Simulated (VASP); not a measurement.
ThTl3, 4 atoms in the cell. Symmetry: Pm-3m, No. 221, cubic system. The conventional cell has a = 4.748 Å, b = 4.748 Å, c = 4.748 Å, α = 90.00°, β = 90.00°, γ = 90.00°. Th (site symmetry m-3m) has 12 Tl at 3.36 Å within 4.4 Å. Tl (site symmetry 4/mmm) has 4 Th at 3.36 Å and 8 Tl at 3.36 Å within 4.4 Å. 

- Program: VASP 6.6.1
- Task: molecular dynamics
- Functional: PBEsol
- Potentials or basis: VASP PAW PBE potentials, release 64 (Th, Tl_d)
- Cutoff: 520 eV
- k mesh: 4 × 4 × 4
- Occupations: fermi-dirac, width 0.08 eV
- Spin: no spin polarisation
- Dipole correction: no
- Further INCAR settings: ALGO = Fast; EDIFF = 1e-05; NBANDS = 34; ISYM = 0; IBRION = 0; POTIM = 3.0; NSW = 15

Potentials or basis: VASP PAW PBE potentials, release 64 (Th, Tl_d).

Run with:

```console
$ cat potpaw_PBE.64/Th/POTCAR potpaw_PBE.64/Tl_d/POTCAR > POTCAR
$ mpirun -np 1 vasp_std > vasp.out
```

Hardware: 1 thread of Intel(R) Xeon(R) Platinum 8488C (Sapphire Rapids) (shared host).

Task: How long does it take, and how much memory?

Result: Run time: 7.4 min on 1 thread of Intel(R) Xeon(R) Platinum 8488C (Sapphire Rapids), with other jobs on the host, peak memory 0.42 GiB. Counts: scf iterations 75, k points 36, ion steps 15.
